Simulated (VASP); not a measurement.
Runs of VASP 6.6.1 on TeW. The structure is cubic, space group Fm-3m (No. 225). Conventional cell: a = 5.664 Å, b = 5.664 Å, c = 5.664 Å, α = 90.00°, β = 90.00°, γ = 90.00°. W (site symmetry m-3m) has 6 Te at 2.83 Å within 3.7 Å. Within 3.7 Å of Te (site symmetry m-3m) lie 6 W at 2.83 Å. 

```csv
fixed moment (μB),pressure (GPa),moment (μB)
1.25,(b),1.25
1.0,(a),1.00
1.75,-1.9,1.75
2.0,-1.1,2.00
1.5,-2.5,1.50
```

Alike in all rows: task single point; level PBE; potentials or basis VASP PAW PBE potentials, release 64 (W_sv, Te); spin collinear; cell as given; k mesh 14 × 14 × 14; cutoff (eV) 520; smearing gaussian 0.1 eV.

**Question.** Estimate the missing entries.

**Answer.** (a) -3.4; (b) -3.0.

Caveats: the total moment is fixed, so each spin has its own Fermi level and the state may be an excited one; the cell stands under tension (at least some runs).

Run times: 5 timed runs behind this (PBE single point; inputs of 2 atoms) took 92 s to 3.3 min of wall time each (median 1.7 min), on one MPI rank of AMD EPYC 9R45 (Zen 5) or Intel Xeon 8481C. Launch command: `mpirun -np 1 vasp_std > vasp.out`. The hosts were shared with other jobs.
